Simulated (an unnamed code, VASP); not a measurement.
**One calculation of CsSnI3, two programs**

```
Cs Sn I
1.0
     6.15751    0.00000    0.00000
     0.00000    6.15751    0.00000
     0.00000    0.00000    6.15751
Cs Sn I
1 1 3
Direct
  0.00000 0.00000 0.00000
  0.50000 0.50000 0.50000
  0.00000 0.50000 0.50000
  0.50000 0.00000 0.50000
  0.50000 0.50000 0.00000
```

Change from the starting cell: equal strain along all axes, cell held, atoms relaxed: -2.0 %.

Alike in both runs: task single point; functional PBE; k mesh 6 × 6 × 6; occupations gaussian, width 0.02 eV; no spin polarisation.

|  | VASP | unnamed code |
| --- | --- | --- |
| version | VASP 6.6.1 | unnamed code |
| potentials or method | VASP PAW PBE potentials, release 64 (Cs_sv, Sn_d, I) | scalar-relativistic, plane waves, PAW |
| plane-wave cutoff (eV) | 520 | 420 |
| valence electrons in the cell | 44 | 74 |

|  | VASP | unnamed code | unnamed code less VASP |
| --- | --- | --- | --- |
| gap on the k mesh at the Fermi level (eV) | 0.20 | 0.21 | +0.006 |
| least direct gap on the mesh (eV) | 0.20 | 0.21 | +0.006 |
| pressure (GPa) | 1.1 | 1.1 | 0.00 |

VASP's potentials hold 44 valence electrons a cell and the unnamed code's 74, so a difference there can come from the potentials and not from the codes.

Neither program's run includes spin-orbit coupling.

Run times:

|  | VASP | unnamed code |
| --- | --- | --- |
| wall time | not given | 11 s |
| run on | 1 core | 1 thread |
| processor | Intel Xeon 6975P-C (Granite Rapids) | Arm Neoverse V2 |
| launch command | `mpirun -np 1 vasp_std > vasp.out` | `dft run input.yaml --threads 1 --pin off --max-ram 2560MiB --backend cpu --events-out ev --progress --plain --runs-dir out` |

Each time is that of a single run on a host shared with other jobs, which can slow it. A time includes anything else that the run computed. The unnamed code was a development build. These times show the scale of the cost.
